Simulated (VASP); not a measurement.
# As2S (Pnnm) in VASP: further runs

As2S is run at these levels: PBE; tasks: single point.

Program: VASP 6.6.1. These are calculated values, not measurements. Logs are shortened: lines on timing, memory, paths and dates and some standing lists are left out, and cuts for length are marked.

## (1) The cell of the first run

Symmetry: Pnnm, No. 58, orthorhombic system. Conventional cell: a = 3.699 Å, b = 9.873 Å, c = 4.418 Å, α = 90.00°, β = 90.00°, γ = 90.00°. Within 3.3 Å of As (site symmetry m) lie 2 As at 2.46 to 2.55 Å and 2 S at 2.55 Å. S (site symmetry 2/m) has 4 As at 2.55 Å within 3.4 Å.

## (2) Single point, PBE

Contents of INCAR:

```
PREC = Accurate
ENCUT = 500
EDIFF = 1E-6
ISMEAR = 0
SIGMA = 0.1
LREAL = F
LASPH = T
NELM = 120
ALGO = Normal
ISIF = 2
LWAVE = F
LCHARG = F
GGA = PE
NBANDS = 25
GGA_COMPAT = F
```

Contents of KPOINTS:

```
regular mesh
0
Gamma
  6 2 4
```

Contents of POSCAR:

```
As2S
1.0
    3.6990060559      0.0000000000      0.0000000000
    0.0000000000      9.8734686746      0.0000000000
    0.0000000000      0.0000000000      4.4182743221
As S
4 2
Direct
    0.2581021723      0.9142925392      0.5000000000
    0.7581021723      0.5857074608      0.0000000000
    0.7418978277      0.0857074608      0.5000000000
    0.2418978277      0.4142925392      0.0000000000
    0.5000000000      0.5000000000      0.5000000000
    0.0000000000      0.0000000000      0.0000000000
```

Potentials or basis: VASP PAW PBE potentials, release 64 (As, S).

Started as:

```
> cat potpaw_PBE.64/As/POTCAR potpaw_PBE.64/S/POTCAR > POTCAR
> mpirun -np 1 vasp_std > vasp.out
```

OUTCAR:

```text
PREC = Accurate
   ENCUT = 500
   EDIFF = 1E-6
   ISMEAR = 0
   LREAL = F
   LASPH = T
   NELM = 120
   ISIF = 2
   GGA = PE

 ion  position               nearest neighbor table
   1  0.258  0.914  0.500-   3 2.46   6 2.55   6 2.55   3 2.55
   2  0.758  0.586  0.000-   4 2.46   5 2.55   5 2.55   4 2.55
   3  0.742  0.086  0.500-   1 2.46   6 2.55   6 2.55   1 2.55
   4  0.242  0.414  0.000-   2 2.46   5 2.55   5 2.55   2 2.55
   5  0.500  0.500  0.500-   2 2.55   4 2.55   2 2.55   4 2.55
   6  0.000  0.000  0.000-   1 2.55   3 2.55   1 2.55   3 2.55

  LATTYP: Found a simple orthorhombic cell.
 ALAT       =     3.6990060559
 B/A-ratio  =     1.1944490642
 C/A-ratio  =     2.6692220898

  Lattice vectors:

 A1 = (  -3.6990060559,   0.0000000000,   0.0000000000)
 A2 = (   0.0000000000,   0.0000000000,   4.4182743221)
 A3 = (   0.0000000000,   9.8734686746,   0.0000000000)

Analysis of symmetry for initial positions (statically):
=====================================================================
 Subroutine PRICEL returns:
 Original cell was already a primitive cell.

 Routine SETGRP: Setting up the symmetry group for a
 simple orthorhombic supercell.

 Subroutine GETGRP returns: Found  8 space group operations
 (whereof  4 operations were pure point group operations)
 out of a pool of  8 trial point group operations.

The static configuration has the point symmetry C_2h.
 The point group associated with its full space group is D_2h.

Analysis of symmetry for dynamics (positions and initial velocities):
=====================================================================
 Subroutine PRICEL returns:
 Original cell was already a primitive cell.

 Routine SETGRP: Setting up the symmetry group for a
 simple orthorhombic supercell.

 Subroutine GETGRP returns: Found  8 space group operations
 (whereof  4 operations were pure point group operations)
 out of a pool of  8 trial point group operations.

The dynamic configuration has the point symmetry C_2h.
 The point group associated with its full space group is D_2h.

 Subroutine INISYM returns: Found  8 space group operations
 (whereof  4 operations are pure point group operations),
 and found     1 'primitive' translations

----------------------------------------------------------------------------------------

                                     Primitive cell

  volume of cell :     161.3643

  direct lattice vectors                    reciprocal lattice vectors
     3.699006056  0.000000000  0.000000000     0.270342893  0.000000000  0.000000000
     0.000000000  9.873468675  0.000000000     0.000000000  0.101281529  0.000000000
     0.000000000  0.000000000  4.418274322     0.000000000  0.000000000  0.226332710

  length of vectors
     3.699006056  9.873468675  4.418274322     0.270342893  0.101281529  0.226332710

  position of ions in fractional coordinates (direct lattice)
     0.258102172  0.914292539  0.500000000
     0.758102172  0.585707461  0.000000000
     0.741897828  0.085707461  0.500000000
     0.241897828  0.414292539  0.000000000
     0.500000000  0.500000000  0.500000000
     0.000000000  0.000000000  0.000000000

  ion indices of the primitive-cell ions
   primitive index   ion index
                 1           1
                 2           2
                 3           3
                 4           4
                 5           5
                 6           6

----------------------------------------------------------------------------------------

 KPOINTS: regular mesh

Automatic generation of k-mesh.
 Grid dimensions read from file:
 generate k-points for:    6    2    4

 Generating k-lattice:

  Cartesian coordinates                     Fractional coordinates (reciprocal lattice)
     0.045057149  0.000000000  0.000000000     0.166666667  0.000000000  0.000000000
     0.000000000  0.050640764  0.000000000     0.000000000  0.500000000  0.000000000
     0.000000000  0.000000000  0.056583177     0.000000000  0.000000000  0.250000000

  Length of vectors
     0.045057149  0.050640764  0.056583177

  Shift w.r.t. Gamma in fractional coordinates (k-lattice)
     0.000000000  0.000000000  0.000000000

 Subroutine IBZKPT returns following result:
 ===========================================

 Found     24 irreducible k-points:

 Following reciprocal coordinates:
            Coordinates               Weight
  0.000000  0.000000  0.000000      1.000000
  0.166667  0.000000  0.000000      2.000000
  0.333333  0.000000  0.000000      2.000000
  0.500000  0.000000  0.000000      1.000000
  0.000000  0.500000  0.000000      1.000000
  0.166667  0.500000  0.000000      2.000000
[... 16 lines left out ...]
  0.333333  0.500000  0.500000      2.000000
  0.500000  0.500000  0.500000      1.000000
   k-points           NKPTS =     24   k-points in BZ     NKDIM =     24   number of bands    NBANDS=     25
   number of dos      NEDOS =    301   number of ions     NIONS =      6
   total plane-waves  NPLWV =  64512
   dimension x,y,z NGX =    28 NGY =   72 NGZ =   32
   dimension x,y,z NGXF=    56 NGYF=  144 NGZF=   64
   ions per type =               4   2
   NGX,Y,Z   is equivalent  to a cutoff of  12.58, 12.12, 12.04 a.u.
   NGXF,Y,Z  is equivalent  to a cutoff of  25.17, 24.25, 24.08 a.u.
 SYSTEM =  unknown system
   PREC   = accura    normal or accurate (medium, high low for compatibility)
   ISTART =      0    job   : 0-new  1-cont  2-samecut
   ICHARG =      2    charge: 1-file 2-atom 10-const
   ISPIN  =      1    spin polarized calculation?
   LNONCOLLINEAR =      F non collinear calculations
   LSORBIT =      F    spin-orbit coupling
   LASPH  =      T    aspherical Exc in radial PAW
   ENCUT  =  500.0 eV  36.75 Ry    6.06 a.u.   6.74 18.00  8.06*2*pi/ulx,y,z
   NELM   =    120;   NELMIN=  2; NELMDL= -5     # of ELM steps
   EDIFF  = 0.1E-05   stopping-criterion for ELM
   LREAL  =      F    real-space projection
   EDIFFG = 0.1E-04   stopping-criterion for IOM
   NSW    =      0    number of steps for IOM
   IBRION =     -1    ionic relax: 0-MD 1-quasi-New 2-CG
   NFREE  =      0    steps in history (QN), initial steepest desc. (CG)
   ISIF   =      2    stress and relaxation
   ISYM   =      2    0-nonsym 1-usesym 2-fastsym
   POTIM  = 0.5000    time-step for ionic-motion
   TEBEG  =    0.0;   TEEND  =   0.0 temperature during run
   PSTRESS=    0.0 pullay stress
   NELECT =      32.0000    total number of electrons
   NUPDOWN=      -1.0000    fix difference up-down
   EMIN   =  10.00;   EMAX   =-10.00  energy-range for DOS
   EFERMI =   0.00;   METHOD = LEGACY
   ISMEAR =     0;   SIGMA  =   0.10  broadening in eV -4-tet -1-fermi 0-gaus
   EFERMI_NEDOS =   21; number of points for ismear=-14 and -15
   IALGO  =     38    algorithm
   IMIX   =      4    mixing-type and parameters
     AMIX     =   0.40;   BMIX     =  1.00
     AMIX_MAG =   1.60;   BMIX_MAG =  1.00
  volume/ion in A,a.u.               =      26.89       181.49
  Fermi-wavevector in a.u.,A,eV,Ry     =   0.954675  1.804075 12.400416  0.911405
  Thomas-Fermi vector in A             =   2.083444
   LORBIT       =      0    0 simple, 1 ext, 2 COOP (PROOUT), +10 PAW based schemes
   GGA     = PE    functional components
   LHFCALC =     F    Hartree Fock is set to
   AEXX    =    0.0000 exact exchange contribution
   IVDW    =     0    specifies the selected vdW correction
   LEPSILON=     F    determine dielectric tensor
   LRPA    =     F    only Hartree local field effects (RPA)
 non-spin polarized calculation
 Gauss-broadening in eV      SIGMA  =   0.10
  energy-cutoff  :      500.00
  volume of cell :      161.36
 maximum number of plane-waves:      4128
 NGX is ok and might be reduce to    28

 number of electron      31.9999998 magnetization

 Free energy of the ion-electron system (eV)
  ---------------------------------------------------
  ext. energy  EPLUGINS =         0.00000000
  ---------------------------------------------------
  free energy    TOTEN  =       -25.46134017 eV

  energy without entropy =      -25.45816326  energy(sigma->0) =      -25.45975171

 E-fermi :   3.0480     XC(G=0):  -8.5082

 val. band max:        3.0472594152   @ k =   0.1667   0.0000   0.0000
 cond. band min:       3.1843521937   @ k =   0.0000   0.5000   0.0000
 fundamental gap:      0.1370927785
 Fermi energy:         3.0479624836

 k-point     1 :       0.0000    0.0000    0.0000
  band No.  band energies     occupation
      1     -12.2614      2.00000
      2     -12.1848      2.00000
      3      -7.0839      2.00000
      4      -7.0693      2.00000
      5      -6.2129      2.00000
      6      -5.6910      2.00000
[... 17 lines left out ...]
     24       6.9249      0.00000
     25       9.5630      0.00000

 k-point     2 :       0.1667    0.0000    0.0000
  band No.  band energies     occupation
      1     -12.0577      2.00000
      2     -11.9852      2.00000
      3      -7.2880      2.00000
      4      -7.2660      2.00000
      5      -6.0440      2.00000
      6      -5.6728      2.00000
[... 17 lines left out ...]
     24       6.9123      0.00000
     25       9.6167      0.00000

 k-point     3 :       0.3333    0.0000    0.0000
  band No.  band energies     occupation
      1     -11.5367      2.00000
      2     -11.4826      2.00000
      3      -7.9128      2.00000
      4      -7.8986      2.00000
      5      -5.7081      2.00000
      6      -5.5694      2.00000
[... 17 lines left out ...]
     24       7.2262      0.00000
     25       9.7312      0.00000

 k-point     4 :       0.5000    0.0000    0.0000
  band No.  band energies     occupation
      1     -11.1483      2.00000
      2     -11.1483      2.00000
      3      -8.3787      2.00000
      4      -8.3787      2.00000
      5      -5.5063      2.00000
      6      -5.5063      2.00000
[... 17 lines left out ...]
     24       7.2319      0.00000
     25       9.1935      0.00000

 k-point     5 :       0.0000    0.5000    0.0000
  band No.  band energies     occupation
      1     -12.2237      2.00000
      2     -12.2237      2.00000
      3      -7.0789      2.00000
      4      -7.0789      2.00000
      5      -5.9614      2.00000
      6      -5.9614      2.00000
[... 17 lines left out ...]
     24       6.7089      0.00000
     25       9.1795      0.00000

 k-point     6 :       0.1667    0.5000    0.0000
  band No.  band energies     occupation
      1     -12.0220      2.00000
      2     -12.0220      2.00000
      3      -7.2766      2.00000
      4      -7.2766      2.00000
      5      -5.8629      2.00000
      6      -5.8629      2.00000
[... 17 lines left out ...]
     24       6.5820      0.00000
     25       9.9268      0.00000
[... 393 lines left out ...]
 k-point    21 :       0.0000    0.5000    0.5000
  band No.  band energies     occupation
      1     -10.6849      2.00000
      2     -10.6849      2.00000
      3     -10.3678      2.00000
      4     -10.3678      2.00000
      5      -5.5016      2.00000
      6      -5.5016      2.00000
[... 17 lines left out ...]
     24       7.3279      0.00000
     25       8.2208      0.00000

 k-point    22 :       0.1667    0.5000    0.5000
  band No.  band energies     occupation
      1     -10.4179      2.00000
      2     -10.4179      2.00000
      3     -10.2756      2.00000
      4     -10.2756      2.00000
      5      -5.8005      2.00000
      6      -5.8005      2.00000
[... 17 lines left out ...]
     24       7.1520      0.00000
     25       8.6482      0.00000

 k-point    23 :       0.3333    0.5000    0.5000
  band No.  band energies     occupation
      1     -10.0764      2.00000
      2     -10.0764      2.00000
      3      -9.6406      2.00000
      4      -9.6406      2.00000
      5      -6.8706      2.00000
      6      -6.8706      2.00000
[... 17 lines left out ...]
     24       7.0196      0.00000
     25       9.0303      0.00000

 k-point    24 :       0.5000    0.5000    0.5000
  band No.  band energies     occupation
      1      -9.9678      2.00000
      2      -9.9678      2.00000
      3      -8.6747      2.00000
      4      -8.6747      2.00000
      5      -8.0545      2.00000
      6      -8.0545      2.00000
[... 17 lines left out ...]
     24       6.6037      0.00000
     25       9.2986      0.00000

------------------------ aborting loop because EDIFF is reached ----------------------------------------

  FORCE on cell =-STRESS in cart. coord.  units (eV):
  Direction    XX          YY          ZZ          XY          YZ          ZX
  --------------------------------------------------------------------------------------
  -------------------------------------------------------------------------------------
  Total        0.1116503      0.1500841     -0.0521173      0.0000000      0.0000000      0.0000000
  in kB        1.1085696      1.4901767     -0.5174694      0.0000000      0.0000000      0.0000000
  external PRESSURE =       0.6937590 kB  Pullay stress =       0.0000000 kB

 VOLUME and BASIS-vectors are now :
 -----------------------------------------------------------------------------
  energy-cutoff  :      500.00
  volume of cell :      161.36
      direct lattice vectors                 reciprocal lattice vectors
     3.699006056  0.000000000  0.000000000     0.270342893  0.000000000  0.000000000
     0.000000000  9.873468675  0.000000000     0.000000000  0.101281529  0.000000000
     0.000000000  0.000000000  4.418274322     0.000000000  0.000000000  0.226332710

 POSITION                                       TOTAL-FORCE (eV/Angst)
 -----------------------------------------------------------------------------------
      0.95472      9.02724      2.20914        -0.033817     -0.056227      0.000000
      2.80422      5.78296      0.00000        -0.033817      0.056227     -0.000000
      2.74428      0.84623      2.20914         0.033817      0.056227      0.000000
      0.89478      4.09050      0.00000         0.033817     -0.056227      0.000000
      1.84950      4.93673      2.20914         0.000000      0.000000      0.000000
      0.00000      0.00000      0.00000         0.000000      0.000000      0.000000
 -----------------------------------------------------------------------------------
    total drift:                                0.000000      0.000000      0.000000

  FREE ENERGIE OF THE ION-ELECTRON SYSTEM (eV)
  ---------------------------------------------------
  free  energy   TOTEN  =       -25.4613401703 eV

  energy  without entropy=      -25.4581632589  energy(sigma->0) =      -25.45975171
```

Run time: 58 s. Hardware: 1 thread of Intel Xeon (Emerald Rapids), shared host; peak memory 0.27 GiB.

What came out:

```
Free energy            : -25.4613 eV
Pressure               : 0.1 GPa
Largest force          : 0.066 eV/Å
Band gap on the k mesh : zero (bands 16 and 17 overlap by 1.68 eV)
```

Forces in eV/Å, atoms in the order of the input:
```
As  -0.034 -0.056  0.000
As  -0.034  0.056  0.000
As   0.034  0.056  0.000
As   0.034 -0.056  0.000
S    0.000  0.000  0.000
S    0.000  0.000  0.000
```

Caveat: this functional lacks dispersion, which binds layers or chains, so the pressure and a relaxed spacing across them are unreliable.

(Continued in part 2 of 2.)

The gap in the log of VASP goes by the Fermi energy; the results here count the filled bands.